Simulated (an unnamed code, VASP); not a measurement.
## Si2W: VASP beside the unnamed code

INCAR

```
SYSTEM = Si2W
ALGO = Normal ; EDIFF = 1E-7
ENCUT = 520 ; ISIF = 2
ISMEAR = 0 ; LASPH = .True.
LCHARG = .False. ; LREAL = .False.
LWAVE = .False. ; NBANDS = 18
NELM = 60 ; PREC = Accurate
SIGMA = 0.15
```

The input KPOINTS:

```
k-points
0
Gamma
  20 20 20
  0 0 0
```

Contents of POSCAR:

```
Si2W
1.0
   -1.4990974524      1.4990974524      4.3875584238
    1.4990974524     -1.4990974524      4.3875584238
    1.4990974524      1.4990974524     -4.3875584238
Si W
2 1
Direct
    0.3346644983      0.3346644983      0.0000000000
    0.6653355017      0.6653355017      0.0000000000
    0.0000000000      0.0000000000      0.0000000000
```

Input for the unnamed code:

```yaml
crystal:
  lattice:
    - [-1.4990974524, 1.4990974524, 4.3875584238]
    - [1.4990974524, -1.4990974524, 4.3875584238]
    - [1.4990974524, 1.4990974524, -4.3875584238]
  atoms:
    - { symbol: Si, position: [0.3346644983, 0.3346644983, 0.0] }
    - { symbol: Si, position: [0.6653355017, 0.6653355017, 0.0] }
    - { symbol: W, position: [0.0, 0.0, 0.0] }
basis:
  ecutwfc: 420
kpoints:
  mp_grid: { grid: [20, 20, 20] }
hamiltonian:
  xc: lda
  pseudopotentials: { kind: paw, paw: { folder: soft_1 } }
scf:
  occupations: { method: gaussian, width: 0.15 }
output:
  forces: true
  stress: true
  eigenvalues: true
```

Alike in both runs: task single point; functional LDA; k mesh 20 × 20 × 20; occupations gaussian, width 0.15 eV; no spin polarisation.

|  | VASP | unnamed code |
| --- | --- | --- |
| version | VASP 6.6.1 | unnamed code |
| potentials or method | VASP PAW LDA potentials, release 64 (Si, W_sv) | scalar-relativistic, plane waves, PAW |
| plane-wave cutoff (eV) | 520 | 420 |
| valence electrons in the cell | 22 | 22 |

The unnamed code gave:

| Quantity | Value |
| --- | --- |
| gap on the k mesh at the Fermi level (eV) | none |
| pressure (GPa) | 3.3 |
| traceless stress, the component that is largest in VASP (GPa) | -34.62 |
| rms of the force components (eV/Å) | 0.127 |

**Question.** Which values does VASP return?

**Answer.** gap on the k mesh at the Fermi level (eV): none; pressure (GPa): 4.0; traceless stress, the component that is largest in VASP (GPa): -34.73; rms of the force components (eV/Å): 0.112.

The unnamed code warns that its potentials were made for another functional, while VASP's fit it. LDA's correlation is that of Perdew and Zunger in VASP and of Perdew and Wang (1992) in the unnamed code. Atom by atom the forces differ by 0.016 eV/Å (rms over components). A gap of «none» marks a metal or a gap that the smearing closes.

Neither program's run includes spin-orbit coupling.

Cost of the runs:

- unnamed code: 17 s of wall time on 2 threads of an Arm Neoverse N1, started by `dft run input.yaml --threads 2 --pin off --max-ram 4096MiB --backend cpu --events-out ev --progress --plain --runs-dir out`.

Each run was timed once on a host shared with other jobs, which can slow it. A time includes anything else that the run computed. The unnamed code was a development build. These times show the scale of the cost.
